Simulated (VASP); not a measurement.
# ScSb2P3 (P6/mmm) in VASP: notebook, part 2 of 2

VASP 6.6.1. Earlier steps stand in the parts before.

**4. Relaxation of cell and atoms, PBE**

This run uses another cell than the first one, of 22.06 Å³/atom.

Input file INCAR:

```
ALGO     = Normal         # electronic algorithm
EDIFF    = 1E-7           # SCF threshold, eV
EDIFFG   = -0.04          # ionic threshold
ENCUT    = 500            # plane-wave cutoff, eV
GGA      = PE             # functional
GGA_COMPAT= F            
IBRION   = 2              # ionic algorithm
ISIF     = 3              # what is computed and relaxed
ISMEAR   = 0              # smearing method
LASPH    = T              # aspherical terms in the spheres
LCHARG   = F              # write CHGCAR
LREAL    = F              # projectors in reciprocal space
LWAVE    = F              # write WAVECAR
NELM     = 120            # most SCF steps
NELMIN   = 4            
NSW      = 90             # ionic steps
PREC     = Accurate       # precision mode
SIGMA    = 0.1            # smearing width, eV
```

Input file KPOINTS:

```
k-points
0
Gamma
  6 6 4
```

Input file POSCAR:

```
ScSb2P3
1.0
    5.7273710062      0.0000000000      0.0000000000
   -2.8636855031      4.9600487883      0.0000000000
    0.0000000000      0.0000000000      4.6588941156
Sc Sb P
1 2 3
Direct
    0.0000000000      0.0000000000      0.0000000000
    0.6666666667      0.3333333333      0.0000000000
    0.3333333333      0.6666666667      0.0000000000
    0.5000000000      0.0000000000      0.5000000000
    0.5000000000      0.5000000000      0.5000000000
    0.0000000000      0.5000000000      0.5000000000
```

Launch:

```bash
$ cat potpaw_PBE.64/Sc_sv/POTCAR potpaw_PBE.64/Sb/POTCAR potpaw_PBE.64/P/POTCAR > POTCAR
$ mpirun -np 1 vasp_std > vasp.out
```

Run time: 9.2 min. Hardware: 1 thread of AMD EPYC 9R45 (Zen 5), shared host; peak memory 0.26 GiB.

Results (log left out):

- Free energy: -28.5777 eV
- Relaxed volume: 21.66 Å³/atom
- Relaxed cell: a = 5.301 Å, b = 5.301 Å, c = 5.341 Å, α = 90.00°, β = 90.00°, γ = 120.00°
- Space group after relaxing (to 0.1 Å): P6/mmm (No. 191)
- Energy gained by relaxing: 106.1 meV/atom
- Ionic steps: 18
- Pressure after relaxing: 0.1 GPa
- Band gap on the k mesh: zero (bands 18 and 19 overlap by 0.85 eV)

Stress tensor (GPa, compression positive):
```
 0.19  0.00  0.00
 0.00  0.19  0.00
 0.00  0.00 -0.19
```

Step by step:
```
step  energy change (eV)  largest force (eV/Å)  pressure (GPa)  volume (Å³)
   1              0.0000                0.0000           -0.96       132.35
   2             -0.0574                0.0000            0.15       129.80
   3             -0.1456                0.0000            2.98       124.88
   4             -0.1345                0.0000           10.97       114.81
   5             -0.1820                0.0000            5.08       121.69
   6             -0.1975                0.0000            7.77       118.27
   7             -0.2074                0.0000            7.91       118.13
   8             -0.2344                0.0000            8.30       117.72
   9             -0.2656                0.0000            9.04       116.87
  10             -0.2919                0.0000            8.67       117.28
  11             -0.3639                0.0000            7.61       118.52
  12             -0.4798                0.0000            5.63       121.02
  13             -0.6101                0.0000            2.25       126.11
  14             -0.5485                0.0000           -2.74       136.65
  15             -0.6322                0.0000            0.24       129.82
  16             -0.6324                0.0000            0.40       129.50
  17             -0.6339                0.0000            0.31       129.61
  18             -0.6365                0.0000            0.06       129.96
```

Final structure:
```yaml
crystal:
  lattice:
    - [5.30053, 0.00000, 0.00000]
    - [-2.65027, 4.59040, 0.00000]
    - [0.00000, 0.00000, 5.34120]
  atoms:
    - { symbol: Sc, position: [0.00000, 0.00000, 0.00000] }
    - { symbol: Sb, position: [0.66667, 0.33333, 0.00000] }
    - { symbol: Sb, position: [0.33333, 0.66667, 0.00000] }
    - { symbol: P, position: [0.50000, 0.00000, 0.50000] }
    - { symbol: P, position: [0.50000, 0.50000, 0.50000] }
    - { symbol: P, position: [0.00000, 0.50000, 0.50000] }
```

Levels at points of the mesh, in eV from the Fermi level:
| k point | band 14 | band 15 | band 16 | band 17 | band 18 | band 19 | band 20 | band 21 | band 22 |
| --- | --- | --- | --- | --- | --- | --- | --- | --- | --- |
| (0.00, 0.00, 0.00) | -3.18 | -3.18 | -0.83 | -0.83 | -0.71 | 0.44 | 0.72 | 0.76 | 0.76 |
| (0.50, 0.00, 0.00) | -1.86 | -1.38 | -1.31 | -1.15 | -0.77 | -0.49 | 0.72 | 1.65 | 1.79 |
| (0.00, 0.00, 0.50) | -3.75 | -1.94 | -0.98 | -0.59 | -0.59 | 1.28 | 1.28 | 1.56 | 1.56 |
| (0.50, 0.00, 0.50) | -0.89 | -0.66 | -0.57 | -0.57 | -0.45 | -0.33 | -0.28 | 1.13 | 1.63 |

Caveat: spin-orbit coupling is left out, which moves the levels of the heavy elements.

**5. Single point, PBE**

Input file INCAR:

```
SYSTEM = ScSb2P3
PREC = Accurate
ENCUT = 500
EDIFF = 1E-6
ISMEAR = 0
SIGMA = 0.1
LREAL = .FALSE.
LASPH = .TRUE.
NELM = 120
ALGO = Normal
ISIF = 2
LWAVE = .FALSE.
LCHARG = .TRUE.
GGA = PE
LELF = .TRUE.
LVHAR = .TRUE.
NBANDS = 27
GGA_COMPAT = .FALSE.
```

Input file KPOINTS:

```
regular mesh
0
G
  12 12 8
  0 0 0
```

Edit POSCAR of step 4 so:

```diff
@@ -2,5 +2,5 @@
 1.0
-    5.7273710062      0.0000000000      0.0000000000
-   -2.8636855031      4.9600487883      0.0000000000
-    0.0000000000      0.0000000000      4.6588941156
+    5.3176504382      0.0000000000      0.0000000000
+   -2.6588252191      4.6052203679      0.0000000000
+    0.0000000000      0.0000000000      5.3076485685
 Sc Sb P
```

Launch:

```bash
$ cat potpaw_PBE.64/Sc_sv/POTCAR potpaw_PBE.64/Sb/POTCAR potpaw_PBE.64/P/POTCAR > POTCAR
$ mpirun -np 1 vasp_std > vasp.out
```

It took 3.7 min on 1 thread of AMD EPYC 9R45 (Zen 5), shared host; peak memory 0.42 GiB.

The run converged. Its results:

| Item | Value |
| --- | --- |
| Free energy | -28.5055 eV |
| Pressure | -0.1 GPa |
| Band gap on the k mesh | zero (bands 18 and 19 overlap by 1.01 eV) |

Stress tensor (GPa, compression positive):
```
-0.01  0.00  0.00
 0.00 -0.01  0.00
 0.00  0.00 -0.17
```

Levels at points of the mesh, in eV from the Fermi level:
| k point | band 16 | band 17 | band 18 | band 19 | band 20 | band 21 |
| --- | --- | --- | --- | --- | --- | --- |
| (0.00, 0.00, 0.00) | -1.05 | -1.05 | -0.91 | 0.24 | 0.64 | 0.64 |
| (0.50, 0.00, 0.00) | -1.52 | -1.42 | -1.04 | -0.75 | 0.62 | 1.51 |
| (0.00, 0.00, 0.50) | -1.02 | -0.72 | -0.72 | 1.16 | 1.16 | 1.45 |
| (0.50, 0.00, 0.50) | -0.84 | -0.83 | -0.52 | -0.43 | -0.36 | 1.08 |

Caveat: spin-orbit coupling is left out, which moves the levels of the heavy elements.

**6. Single point, PBE, collinear spin**

Input file INCAR:

```
PREC = Accurate
ENCUT = 500
EDIFF = 1E-6
ISMEAR = 0
SIGMA = 0.1
LREAL = F
LASPH = T
NELM = 200
ALGO = Normal
ISIF = 2
LWAVE = F
LCHARG = F
ISPIN = 2
MAGMOM = 1 0 0 0 0 0
LORBIT = 11
LMAXMIX = 4
GGA = PE
NBANDS = 31
GGA_COMPAT = F
```

Input file KPOINTS:

```
regular mesh
0
Gamma
  6 6 4
```

Edit POSCAR of step 5 so:

```diff
@@ -2,5 +2,5 @@
 1.0
-    5.3176504382      0.0000000000      0.0000000000
-   -2.6588252191      4.6052203679      0.0000000000
-    0.0000000000      0.0000000000      5.3076485685
+    5.3058814794      0.0000000000      0.0000000000
+   -2.6529407397      4.5950281507      0.0000000000
+    0.0000000000      0.0000000000      5.3374816506
 Sc Sb P
```

Potentials or basis: VASP PAW PBE potentials, release 64 (Sc_sv, Sb, P).

Launch:

```bash
$ cat potpaw_PBE.64/Sc_sv/POTCAR potpaw_PBE.64/Sb/POTCAR potpaw_PBE.64/P/POTCAR > POTCAR
$ mpirun -np 1 vasp_std > vasp.out
```

OUTCAR:

```text
PREC = Accurate
   ENCUT = 500
   EDIFF = 1E-6
   ISMEAR = 0
   LREAL = F
   LASPH = T
   NELM = 200
   ISIF = 2
   ISPIN = 2
   LORBIT = 11
   GGA = PE

 ion  position               nearest neighbor table
   1  0.000  0.000  0.000-   2 3.06   3 3.06   2 3.06   3 3.06   2 3.06   3 3.06
   2  0.667  0.333  0.000-   3 3.06   1 3.06   3 3.06   1 3.06   1 3.06   3 3.06   6 3.08   6 3.08
                             4 3.08   4 3.08   5 3.08   5 3.08
   3  0.333  0.667  0.000-   1 3.06   2 3.06   2 3.06   1 3.06   1 3.06   2 3.06   6 3.08   6 3.08
                             4 3.08   4 3.08   5 3.08   5 3.08
   4  0.500  0.000  0.500-   5 2.65   6 2.65   5 2.65   6 2.65   2 3.08   3 3.08   2 3.08   3 3.08

   5  0.500  0.500  0.500-   6 2.65   6 2.65   4 2.65   4 2.65   2 3.08   3 3.08   2 3.08   3 3.08

   6  0.000  0.500  0.500-   5 2.65   5 2.65   4 2.65   4 2.65   2 3.08   3 3.08   2 3.08   3 3.08

  LATTYP: Found a hexagonal cell.
 ALAT       =     5.3058814794
 C/A-ratio  =     1.0059556873

  Lattice vectors:

 A1 = (   5.3058814794,   0.0000000000,   0.0000000000)
 A2 = (  -2.6529407397,   4.5950281507,   0.0000000000)
 A3 = (   0.0000000000,   0.0000000000,   5.3374816506)

Analysis of symmetry for initial positions (statically):
=====================================================================
 Subroutine PRICEL returns:
 Original cell was already a primitive cell.

 Routine SETGRP: Setting up the symmetry group for a
 hexagonal supercell.

 Subroutine GETGRP returns: Found 24 space group operations
 (whereof 24 operations were pure point group operations)
 out of a pool of 24 trial point group operations.

The static configuration has the point symmetry D_6h.

Analysis of symmetry for dynamics (positions and initial velocities):
=====================================================================
 Subroutine PRICEL returns:
 Original cell was already a primitive cell.

 Routine SETGRP: Setting up the symmetry group for a
 hexagonal supercell.

 Subroutine GETGRP returns: Found 24 space group operations
[... 183 lines left out ...]
      1     -43.0290      1.00000
      2     -21.8663      1.00000
      3     -21.5557      1.00000
      4     -21.5557      1.00000
      5      -6.5667      1.00000
      6      -2.6214      1.00000
[... 682 lines left out ...]
     29      10.6701      0.00000
     30      11.0867      0.00000
 Fermi energy:         7.1804870009

 spin component 2

 k-point     1 :       0.0000    0.0000    0.0000
  band No.  band energies     occupation
      1     -43.0290      1.00000
      2     -21.8662      1.00000
      3     -21.5556      1.00000
      4     -21.5556      1.00000
      5      -6.5667      1.00000
      6      -2.6214      1.00000
[... 682 lines left out ...]
     29      10.6701      0.00000
     30      11.0867      0.00000
 [bands above 30 left out]

------------------------ aborting loop because EDIFF is reached ----------------------------------------

  FORCE on cell =-STRESS in cart. coord.  units (eV):
  Direction    XX          YY          ZZ          XY          YZ          ZX
  --------------------------------------------------------------------------------------
  -------------------------------------------------------------------------------------
  Total       -0.0189814     -0.0189814     -0.0762766      0.0000000      0.0000000      0.0000000
  in kB       -0.2336987     -0.2336987     -0.9391173      0.0000000      0.0000000      0.0000000
  external PRESSURE =      -0.4688382 kB  Pullay stress =       0.0000000 kB

 VOLUME and BASIS-vectors are now :
 -----------------------------------------------------------------------------
  energy-cutoff  :      500.00
  volume of cell :      130.13
      direct lattice vectors                 reciprocal lattice vectors
     5.305881479  0.000000000  0.000000000     0.188470098  0.108813262  0.000000000
    -2.652940740  4.595028151  0.000000000     0.000000000  0.217626523  0.000000000
     0.000000000  0.000000000  5.337481651     0.000000000  0.000000000  0.187354274

 POSITION                                       TOTAL-FORCE (eV/Angst)
 -----------------------------------------------------------------------------------
      0.00000      0.00000      0.00000         0.000000      0.000000      0.000000
      2.65294      1.53168      0.00000         0.000000      0.000000      0.000000
     -0.00000      3.06335      0.00000        -0.000000     -0.000000     -0.000000
      2.65294      0.00000      2.66874         0.000000      0.000000      0.000000
      1.32647      2.29751      2.66874         0.000000      0.000000      0.000000
     -1.32647      2.29751      2.66874         0.000000      0.000000      0.000000
 -----------------------------------------------------------------------------------
    total drift:                                0.000000      0.000000      0.000000

  FREE ENERGIE OF THE ION-ELECTRON SYSTEM (eV)
  ---------------------------------------------------
  free  energy   TOTEN  =       -28.5780916593 eV

  energy  without entropy=      -28.5557811882  energy(sigma->0) =      -28.56693642

 total charge

# of ion       s       p       d       tot
------------------------------------------
    1        2.166   6.072   1.053   9.291
    2        1.223   1.120   0.065   2.408
    3        1.223   1.120   0.065   2.408
    4        1.155   1.187   0.000   2.342
    5        1.155   1.187   0.000   2.342
    6        1.155   1.187   0.000   2.342
--------------------------------------------------
tot          8.078  11.874   1.182  21.134

 magnetization (x)

# of ion       s       p       d       tot
------------------------------------------
    1        0.000   0.000   0.000   0.000
    2       -0.000  -0.000   0.000   0.000
    3       -0.000  -0.000   0.000   0.000
    4       -0.000  -0.000   0.000  -0.000
    5       -0.000  -0.000   0.000  -0.000
    6       -0.000  -0.000   0.000  -0.000
--------------------------------------------------
tot          0.000  -0.000   0.000   0.000
```

stdout:

```text
POSCAR found type information on POSCAR ScSbP
 POSCAR found :  3 types and       6 ions
 scaLAPACK will be used
 LDA part: xc-table for (Slater+PW92), standard interpolation
 POSCAR, INCAR and KPOINTS ok, starting setup
 FFT: planning ... GRIDC
 FFT: planning ... GRID_SOFT
 FFT: planning ... GRID
 WAVECAR not read
 entering main loop
```

It took 93 s on 1 thread of AMD EPYC 9R45 (Zen 5), shared host; peak memory 0.32 GiB.

Results:

```yaml
Free_energy: -28.5781 eV
Pressure: 0.0 GPa
Band_gap_on_the_k_mesh: zero (filled and empty bands overlap)
Net_moment: 0.00 μB per cell
Valence_electrons_inside_the_program's_atomic_spheres: Sc 9.29; Sb 2.41; P 2.34
```

Levels at points of the mesh, in eV from the Fermi level:
Spin up:
| k point | band 16 | band 17 | band 18 | band 19 | band 20 | band 21 |
| --- | --- | --- | --- | --- | --- | --- |
| (0.00, 0.00, 0.00) | -0.84 | -0.84 | -0.71 | 0.43 | 0.72 | 0.72 |
| (0.50, 0.00, 0.00) | -1.32 | -1.17 | -0.79 | -0.50 | 0.72 | 1.64 |
| (0.00, 0.00, 0.50) | -0.96 | -0.60 | -0.60 | 1.27 | 1.27 | 1.55 |
| (0.50, 0.00, 0.50) | -0.59 | -0.58 | -0.44 | -0.32 | -0.28 | 1.15 |
Spin down:
```
           k point  band 14  band 15  band 16  band 17  band 18  band 19  band 20  band 21  band 22  band 23
(0.00, 0.00, 0.00)    -3.17    -3.17    -0.84    -0.84    -0.71     0.43     0.72     0.72     0.76     0.76
(0.50, 0.00, 0.00)    -1.86    -1.38    -1.32    -1.17    -0.79    -0.50     0.72     1.64     1.71     1.78
(0.00, 0.00, 0.50)    -3.75    -1.93    -0.96    -0.60    -0.60     1.27     1.27     1.55     1.55     1.86
(0.50, 0.00, 0.50)    -0.90    -0.67    -0.59    -0.58    -0.44    -0.32    -0.28     1.15     1.62     1.64
```

Caveat: spin-orbit coupling is left out, which moves the levels of the heavy elements.

**7. The runs side by side**

```csv
task,spin,cell,k mesh,gap on the mesh (eV),pressure (GPa),relaxed volume (Å³/atom)
single point,off,"a = 5.306, b = 5.306, c = 5.337 Å, angles 90.0, 90.0, 120.0°, 6 atoms",6 × 6 × 4,none,-0.1,-
relaxation of cell and atoms,off,"relaxed from a = 6.003, b = 6.003, c = 4.611 Å, angles 90.0, 90.0, 120.0°, 6 atoms",3 × 3 × 4,none,0.0,22.06
relaxation of cell and atoms,off,"relaxed from a = 5.727, b = 5.727, c = 4.659 Å, angles 90.0, 90.0, 120.0°, 6 atoms",6 × 6 × 4,none,0.1,21.66
single point,off,"a = 5.318, b = 5.318, c = 5.308 Å, angles 90.0, 90.0, 120.0°, 6 atoms",12 × 12 × 8,none,-0.1,-
single point,collinear,"a = 5.306, b = 5.306, c = 5.337 Å, angles 90.0, 90.0, 120.0°, 6 atoms",6 × 6 × 4,none,0.0,-
```

Alike in all rows: level PBE; potentials or basis VASP PAW PBE potentials, release 64 (Sc_sv, Sb, P); cutoff (eV) 500; smearing gaussian 0.1 eV.

Caveats: some runs use coarse meshes; spin-orbit coupling is left out, which moves the levels of the heavy elements.

Total energies depend on the potentials used, so only differences within one code and one set of settings carry meaning.
